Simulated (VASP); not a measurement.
Set up this calculation in VASP 6.6.1, as the native input.

| Property | Result |
| --- | --- |
| Task | single point |
| Functional | PBE |
| Potentials or basis | VASP PAW PBE potentials, release 64 (Pt, Se) |
| Cutoff | 500 eV |
| k mesh | 8 × 8 × 6 |
| Occupations | gaussian, width 0.05 eV |
| Spin | no spin polarisation |
| Dipole correction | no |
| Further INCAR settings | ALGO = Normal; EDIFF = 1e-06; NBANDS = 18 |

The structure of PtSe2 lies in POSCAR:

```
PtSe2
1.0
    3.7782797787      0.0000000000      0.0000000000
   -1.8891398894      3.2720862710      0.0000000000
    0.0000000000      0.0000000000      4.9176010102
Pt Se
1 2
Direct
    0.0000000000      0.0000000000      0.0000000000
    0.3333333333      0.6666666667      0.2607934265
    0.6666666667      0.3333333333      0.7392065735
```

These files were run (other wordings do the same):

INCAR

```
SYSTEM = PtSe2
  PREC = Accurate
  ENCUT = 500
  EDIFF = 1E-6
  ISMEAR = 0
  SIGMA = 0.05
  LREAL = .FALSE.
  LASPH = .TRUE.
  NELM = 120
  ALGO = Normal
  ISIF = 2
  LWAVE = .FALSE.
  LCHARG = .FALSE.
  GGA = PE
  NBANDS = 18
  GGA_COMPAT = .FALSE.
```

KPOINTS

```
regular mesh
0
G
  8 8 6
  0 0 0
```

Potentials or basis: VASP PAW PBE potentials, release 64 (Pt, Se).

Launch:

```bash
$ cat potpaw_PBE.64/Pt/POTCAR potpaw_PBE.64/Se/POTCAR > POTCAR
$ mpirun -np 1 vasp_std > vasp.out
```

Results of the run:

* Pressure: 2.7 GPa
* Largest force: 0.007 eV/Å
* Band gap on the k mesh: zero (bands 11 and 12 overlap by 0.67 eV)

Caveat: spin-orbit coupling is left out, which moves the levels of the heavy elements.

It took 45 s on 1 thread of Intel(R) Xeon(R) Processor (Emerald Rapids) (shared host), peak memory 0.2 GiB.
